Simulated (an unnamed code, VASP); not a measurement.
**TlCl in VASP and in the unnamed code**

File INCAR:

```
ALGO = Normal
EDIFF = 1E-6
ENCUT = 500
GGA = PE
GGA_COMPAT = False
ISIF = 2
ISMEAR = 0
LASPH = True
LCHARG = False
LREAL = False
LWAVE = False
NBANDS = 17
NELM = 120
PREC = Accurate
SIGMA = 0.1
```

KPOINTS

```
k-points
0
Gamma
  4 4 4
```

Contents of POSCAR:

```
TlCl
1.0
    3.9557570707      0.0000000000      0.0000000000
    0.0000000000      3.9557570707      0.0000000000
    0.0000000000      0.0000000000      3.9557570707
Tl Cl
1 1
Direct
    0.0000000000      0.0000000000      0.0000000000
    0.5000000000      0.5000000000      0.5000000000
```

Input for the unnamed code:

```yaml
crystal:
  lattice:
    - [3.9557570707, 0.0, 0.0]
    - [0.0, 3.9557570707, 0.0]
    - [0.0, 0.0, 3.9557570707]
  atoms:
    - { symbol: Tl, position: [0.0, 0.0, 0.0] }
    - { symbol: Cl, position: [0.5, 0.5, 0.5] }
basis:
  ecutwfc: 420
kpoints:
  mp_grid: { grid: [4, 4, 4] }
hamiltonian:
  xc: pbe
scf:
  occupations: { method: gaussian, width: 0.1 }
output:
  forces: true
  stress: true
  eigenvalues: true
```

Alike in both runs: task single point; functional PBE; k mesh 4 × 4 × 4; occupations gaussian, width 0.1 eV; no spin polarisation.

```csv
,VASP,unnamed code
version,VASP 6.6.1,unnamed code
potentials or method,"VASP PAW PBE potentials, release 64 (Tl_d, Cl), cutoff 500 eV","scalar-relativistic, plane waves, PAW"
valence electrons in the cell,20,20
```

|  | VASP | unnamed code | unnamed code less VASP |
| --- | --- | --- | --- |
| gap on the k mesh at the Fermi level (eV) | 2.29 | 2.29 | -0.006 |
| least direct gap on the mesh (eV) | 2.29 | 2.29 | -0.006 |
| pressure (GPa) | -0.9 | -0.8 | +0.07 |

Neither program's run includes spin-orbit coupling.

Run times:

|  | VASP | unnamed code |
| --- | --- | --- |
| wall time | not given | 1.8 s |
| run on | 1 core | 1 thread |
| processor | Intel Xeon 8259CL | not recorded |
| launch command | `mpirun -np 1 vasp_std > vasp.out` | `dft run input.yaml --threads 1 --pin off --max-ram 1331MiB --backend cpu --events-out ev --progress --plain --runs-dir out` |

Each time is that of a single run on a host shared with other jobs, which can slow it. A run may also have computed things that aren't shown. The unnamed code was a development build. These times show the scale of the cost.
